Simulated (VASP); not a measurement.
# NbIn2Se3 (Cmmm) in VASP: single point with PBE

Aim: the single point of NbIn2Se3 with PBE.

Program: VASP 6.6.1. These are calculated values, not measurements. Logs are shortened: lines on timing, memory, paths and dates and some standing lists are left out, and cuts for length are marked.

### Step 1. The cell of the first run

The typed cell holds 6 atoms: a = 3.956 Å, b = 3.956 Å, c = 10.936 Å, α = 90.00°, β = 90.00°, γ = 90.07°.

The cell was generated, and may not be a known phase.

### Step 2. Single point, PBE

Input file INCAR:

```
PREC = Accurate ; ENCUT = 500
EDIFF = 1E-6 ; ISMEAR = 0
SIGMA = 0.15 ; LREAL = False
LASPH = True ; NELM = 120
ALGO = Normal ; ISIF = 2
LWAVE = False ; LCHARG = False
GGA = PE ; NBANDS = 38
GGA_COMPAT = False
```

Input file KPOINTS:

```
regular mesh
0
Gamma
  3 3 2
```

Input file POSCAR:

```
NbIn2Se3
1.0
    2.7954145165     -2.7988676232      0.0000000000
    2.7954145165      2.7988676232      0.0000000000
    0.0000000000      0.0000000000     10.9355776998
Nb In Se
1 2 3
Direct
    0.0000000000      0.0000000000      0.0000000000
    0.0000000000      0.0000000000      0.5000000000
    0.5000000000      0.5000000000      0.0000000000
    0.5000000000      0.5000000000      0.2389125127
    0.5000000000      0.5000000000      0.7610874873
    0.5000000000      0.5000000000      0.5000000000
```

Potentials or basis: VASP PAW PBE potentials, release 64 (Nb_sv, In_d, Se).

On the command line:

```bash
$ cat potpaw_PBE.64/Nb_sv/POTCAR potpaw_PBE.64/In_d/POTCAR potpaw_PBE.64/Se/POTCAR > POTCAR
$ mpirun -np 1 vasp_std > vasp.out
```

OUTCAR:

```text
PREC = Accurate
   ENCUT = 500
   EDIFF = 1E-6
   ISMEAR = 0
   LREAL = False
   LASPH = True
   NELM = 120
   ISIF = 2
   GGA = PE

 ion  position               nearest neighbor table
   1  0.000  0.000  0.000-   3 2.80   3 2.80   3 2.80   3 2.80
   2  0.000  0.000  0.500-   6 2.80   6 2.80   6 2.80   6 2.80
   3  0.500  0.500  0.000-   4 2.61   5 2.61   1 2.80   1 2.80   1 2.80   1 2.80
   4  0.500  0.500  0.239-   3 2.61
   5  0.500  0.500  0.761-   3 2.61
   6  0.500  0.500  0.500-   2 2.80   2 2.80   2 2.80   2 2.80

  LATTYP: Found a base centered orthorhombic cell.
 ALAT       =     5.5908290330
 B/A-ratio  =     1.0012352754
 C/A-ratio  =     1.9559849953

  Lattice vectors:

 A1 = (   2.7954145165,  -2.7988676232,   0.0000000000)
 A2 = (   2.7954145165,   2.7988676232,   0.0000000000)
 A3 = (   0.0000000000,   0.0000000000,  10.9355776998)

Analysis of symmetry for initial positions (statically):
=====================================================================
 Subroutine PRICEL returns:
 Original cell was already a primitive cell.

 Routine SETGRP: Setting up the symmetry group for a
 base centered orthorhombic supercell.

 Subroutine GETGRP returns: Found  8 space group operations
 (whereof  8 operations were pure point group operations)
 out of a pool of  8 trial point group operations.

The static configuration has the point symmetry D_2h.

Analysis of symmetry for dynamics (positions and initial velocities):
=====================================================================
 Subroutine PRICEL returns:
 Original cell was already a primitive cell.

 Routine SETGRP: Setting up the symmetry group for a
 base centered orthorhombic supercell.

 Subroutine GETGRP returns: Found  8 space group operations
 (whereof  8 operations were pure point group operations)
 out of a pool of  8 trial point group operations.

The dynamic configuration has the point symmetry D_2h.

 Subroutine INISYM returns: Found  8 space group operations
 (whereof  8 operations are pure point group operations),
 and found     1 'primitive' translations

----------------------------------------------------------------------------------------

                                     Primitive cell

  volume of cell :     171.1198

  direct lattice vectors                    reciprocal lattice vectors
     2.795414517 -2.798867623  0.000000000     0.178864350 -0.178643676  0.000000000
     2.795414517  2.798867623  0.000000000     0.178864350  0.178643676  0.000000000
     0.000000000  0.000000000 10.935577700     0.000000000  0.000000000  0.091444643

  length of vectors
     3.955755590  3.955755590 10.935577700     0.252796397  0.252796397  0.091444643

  position of ions in fractional coordinates (direct lattice)
     0.000000000  0.000000000  0.000000000
     0.000000000  0.000000000  0.500000000
     0.500000000  0.500000000  0.000000000
     0.500000000  0.500000000  0.238912513
     0.500000000  0.500000000  0.761087487
     0.500000000  0.500000000  0.500000000

  ion indices of the primitive-cell ions
   primitive index   ion index
                 1           1
                 2           2
                 3           3
                 4           4
                 5           5
                 6           6

----------------------------------------------------------------------------------------

 KPOINTS: regular mesh

Automatic generation of k-mesh.
 Grid dimensions read from file:
 generate k-points for:    3    3    2

 Generating k-lattice:

  Cartesian coordinates                     Fractional coordinates (reciprocal lattice)
     0.059621450 -0.059547892  0.000000000     0.333333333  0.000000000  0.000000000
     0.059621450  0.059547892  0.000000000     0.000000000  0.333333333  0.000000000
     0.000000000  0.000000000  0.045722322     0.000000000  0.000000000  0.500000000

  Length of vectors
     0.084265466  0.084265466  0.045722322

  Shift w.r.t. Gamma in fractional coordinates (k-lattice)
     0.000000000  0.000000000  0.000000000

 Subroutine IBZKPT returns following result:
 ===========================================

 Found      8 irreducible k-points:

 Following reciprocal coordinates:
            Coordinates               Weight
  0.000000  0.000000  0.000000      1.000000
  0.333333 -0.000000  0.000000      4.000000
  0.333333  0.333333  0.000000      2.000000
 -0.333333  0.333333  0.000000      2.000000
  0.000000  0.000000  0.500000      1.000000
  0.333333 -0.000000  0.500000      4.000000
  0.333333  0.333333  0.500000      2.000000
 -0.333333  0.333333  0.500000      2.000000
   k-points           NKPTS =      8   k-points in BZ     NKDIM =      8   number of bands    NBANDS=     38
   number of dos      NEDOS =    301   number of ions     NIONS =      6
   total plane-waves  NPLWV =  72000
   dimension x,y,z NGX =    30 NGY =   30 NGZ =   80
   dimension x,y,z NGXF=    60 NGYF=   60 NGZF=  160
   ions per type =               1   2   3
   NGX,Y,Z   is equivalent  to a cutoff of  12.61, 12.61, 12.16 a.u.
   NGXF,Y,Z  is equivalent  to a cutoff of  25.22, 25.22, 24.32 a.u.
 SYSTEM =  unknown system
   PREC   = accura    normal or accurate (medium, high low for compatibility)
   ISTART =      0    job   : 0-new  1-cont  2-samecut
   ICHARG =      2    charge: 1-file 2-atom 10-const
   ISPIN  =      1    spin polarized calculation?
   LNONCOLLINEAR =      F non collinear calculations
   LSORBIT =      F    spin-orbit coupling
   LASPH  =      T    aspherical Exc in radial PAW
   ENCUT  =  500.0 eV  36.75 Ry    6.06 a.u.   7.21  7.21 19.94*2*pi/ulx,y,z
   NELM   =    120;   NELMIN=  2; NELMDL= -5     # of ELM steps
   EDIFF  = 0.1E-05   stopping-criterion for ELM
   LREAL  =      F    real-space projection
   EDIFFG = 0.1E-04   stopping-criterion for IOM
   NSW    =      0    number of steps for IOM
   IBRION =     -1    ionic relax: 0-MD 1-quasi-New 2-CG
   NFREE  =      0    steps in history (QN), initial steepest desc. (CG)
   ISIF   =      2    stress and relaxation
   ISYM   =      2    0-nonsym 1-usesym 2-fastsym
   POTIM  = 0.5000    time-step for ionic-motion
   TEBEG  =    0.0;   TEEND  =   0.0 temperature during run
   PSTRESS=    0.0 pullay stress
   NELECT =      57.0000    total number of electrons
   NUPDOWN=      -1.0000    fix difference up-down
   EMIN   =  10.00;   EMAX   =-10.00  energy-range for DOS
   EFERMI =   0.00;   METHOD = LEGACY
   ISMEAR =     0;   SIGMA  =   0.15  broadening in eV -4-tet -1-fermi 0-gaus
   EFERMI_NEDOS =   21; number of points for ismear=-14 and -15
   IALGO  =     38    algorithm
   IMIX   =      4    mixing-type and parameters
     AMIX     =   0.40;   BMIX     =  1.00
     AMIX_MAG =   1.60;   BMIX_MAG =  1.00
  volume/ion in A,a.u.               =      28.52       192.46
  Fermi-wavevector in a.u.,A,eV,Ry     =   1.134836  2.144529 17.522293  1.287852
  Thomas-Fermi vector in A             =   2.271540
   LORBIT       =      0    0 simple, 1 ext, 2 COOP (PROOUT), +10 PAW based schemes
   GGA     = PE    functional components
   LHFCALC =     F    Hartree Fock is set to
   AEXX    =    0.0000 exact exchange contribution
   IVDW    =     0    specifies the selected vdW correction
   LEPSILON=     F    determine dielectric tensor
   LRPA    =     F    only Hartree local field effects (RPA)
 non-spin polarized calculation
 Gauss-broadening in eV      SIGMA  =   0.15
  energy-cutoff  :      500.00
  volume of cell :      171.12
 maximum number of plane-waves:      4364
 NGX is ok and might be reduce to    30

 number of electron      56.9999999 magnetization

 Free energy of the ion-electron system (eV)
  ---------------------------------------------------
  ext. energy  EPLUGINS =         0.00000000
  ---------------------------------------------------
  free energy    TOTEN  =       -22.00765681 eV

  energy without entropy =      -21.94213368  energy(sigma->0) =      -21.97489525

 E-fermi :   4.2912     XC(G=0):  -9.2065

 val. band max:        4.2496229181   @ k =   0.3333  -0.0000   0.0000
 cond. band min:       4.3219060074   @ k =   0.3333  -0.0000   0.5000
 fundamental gap:      0.0722830893
 Fermi energy:         4.2912068349

 k-point     1 :       0.0000    0.0000    0.0000
  band No.  band energies     occupation
      1     -51.3888      2.00000
      2     -27.7519      2.00000
      3     -27.2594      2.00000
      4     -27.2585      2.00000
      5     -10.8924      2.00000
      6     -10.4750      2.00000
[... 30 lines left out ...]
     37       8.6080      0.00000
     38       8.9256      0.00000

 k-point     2 :       0.3333   -0.0000    0.0000
  band No.  band energies     occupation
      1     -51.3875      2.00000
      2     -27.7501      2.00000
      3     -27.2911      2.00000
      4     -27.2625      2.00000
      5     -10.6362      2.00000
      6     -10.5023      2.00000
[... 30 lines left out ...]
     37       8.5199      0.00000
     38       9.0243      0.00000

 k-point     3 :       0.3333    0.3333    0.0000
  band No.  band energies     occupation
      1     -51.3866      2.00000
      2     -27.7480      2.00000
      3     -27.2883      2.00000
      4     -27.2836      2.00000
      5     -10.8769      2.00000
      6     -10.5160      2.00000
[... 30 lines left out ...]
     37       8.7628      0.00000
     38       9.6427      0.00000

 k-point     4 :      -0.3333    0.3333    0.0000
  band No.  band energies     occupation
      1     -51.3866      2.00000
      2     -27.7480      2.00000
      3     -27.2891      2.00000
      4     -27.2827      2.00000
      5     -10.8790      2.00000
      6     -10.5156      2.00000
[... 30 lines left out ...]
     37       8.7604      0.00000
     38       9.6316      0.00000

 k-point     5 :       0.0000    0.0000    0.5000
  band No.  band energies     occupation
      1     -51.3888      2.00000
      2     -27.7519      2.00000
      3     -27.2594      2.00000
      4     -27.2585      2.00000
      5     -10.8900      2.00000
      6     -10.4750      2.00000
[... 30 lines left out ...]
     37       8.0263      0.00000
     38       8.9082      0.00000

 k-point     6 :       0.3333   -0.0000    0.5000
  band No.  band energies     occupation
      1     -51.3875      2.00000
      2     -27.7501      2.00000
      3     -27.2911      2.00000
      4     -27.2625      2.00000
      5     -10.6351      2.00000
      6     -10.5023      2.00000
[... 30 lines left out ...]
     37       8.5221      0.00000
     38       8.9656      0.00000

 k-point     7 :       0.3333    0.3333    0.5000
  band No.  band energies     occupation
      1     -51.3866      2.00000
      2     -27.7481      2.00000
      3     -27.2883      2.00000
      4     -27.2836      2.00000
      5     -10.8751      2.00000
      6     -10.5159      2.00000
[... 30 lines left out ...]
     37       8.9727      0.00000
     38       9.6604      0.00000

 k-point     8 :      -0.3333    0.3333    0.5000
  band No.  band energies     occupation
      1     -51.3866      2.00000
      2     -27.7480      2.00000
      3     -27.2891      2.00000
      4     -27.2827      2.00000
      5     -10.8772      2.00000
      6     -10.5156      2.00000
[... 30 lines left out ...]
     37       8.9691      0.00000
     38       9.6489      0.00000

------------------------ aborting loop because EDIFF is reached ----------------------------------------

  FORCE on cell =-STRESS in cart. coord.  units (eV):
  Direction    XX          YY          ZZ          XY          YZ          ZX
  --------------------------------------------------------------------------------------
  -------------------------------------------------------------------------------------
  Total        0.4738112      0.3298911      0.4259520     -0.0000000      0.0000000      0.0000000
  in kB        4.4362461      3.0887370      3.9881448     -0.0000000      0.0000000      0.0000000
  external PRESSURE =       3.8377093 kB  Pullay stress =       0.0000000 kB

 VOLUME and BASIS-vectors are now :
 -----------------------------------------------------------------------------
  energy-cutoff  :      500.00
  volume of cell :      171.12
      direct lattice vectors                 reciprocal lattice vectors
     2.795414517 -2.798867623  0.000000000     0.178864350 -0.178643676  0.000000000
     2.795414517  2.798867623  0.000000000     0.178864350  0.178643676  0.000000000
     0.000000000  0.000000000 10.935577700     0.000000000  0.000000000  0.091444643

 POSITION                                       TOTAL-FORCE (eV/Angst)
 -----------------------------------------------------------------------------------
      0.00000      0.00000      0.00000         0.000000      0.000000      0.000000
      0.00000      0.00000      5.46779         0.000000      0.000000      0.000000
      2.79541      0.00000      0.00000        -0.000000     -0.000000      0.000000
      2.79541      0.00000      2.61265         0.000000      0.000000     -0.011975
      2.79541      0.00000      8.32293        -0.000000      0.000000      0.011975
      2.79541      0.00000      5.46779         0.000000     -0.000000      0.000000
 -----------------------------------------------------------------------------------
    total drift:                                0.000000      0.000000      0.000000

  FREE ENERGIE OF THE ION-ELECTRON SYSTEM (eV)
  ---------------------------------------------------
  free  energy   TOTEN  =       -22.0076568058 eV

  energy  without entropy=      -21.9421336843  energy(sigma->0) =      -21.97489525
```

Wall time 60 s (1 thread of Intel Xeon 8481C, shared host); peak memory 0.27 GiB.

Results:

```
Free energy            : -22.0077 eV
Pressure               : 0.4 GPa
Largest force          : 0.012 eV/Å
Band gap on the k mesh : zero (an odd number of electrons rules out a gap without spin polarisation)
```

Forces in eV/Å, atoms in the order of the input:
```
Nb   0.000  0.000  0.000
In   0.000  0.000  0.000
In   0.000  0.000  0.000
Se   0.000  0.000 -0.012
Se   0.000  0.000  0.012
Se   0.000  0.000  0.000
```

Levels at points of the mesh, in eV from the Fermi level:
```
           k point  band 26  band 27  band 28  band 29  band 30  band 31  band 32  band 33
(0.00, 0.00, 0.00)    -0.81    -0.75    -0.62    -0.61     0.59     0.74     0.74     0.81
(0.00, 0.00, 0.50)    -0.80    -0.66    -0.65    -0.17     0.80     0.80     0.81     1.86
```

Caveat: the k points lie up to 0.53 Å⁻¹ apart, too coarse for converged energies and pressures of a metal; spin-orbit coupling is left out, which moves the levels of the heavy elements; an odd number of electrons without spin polarisation forces a metal; a magnetic or distorted state may lie lower.

The gap in the log of VASP goes by the Fermi energy; the results here count the filled bands.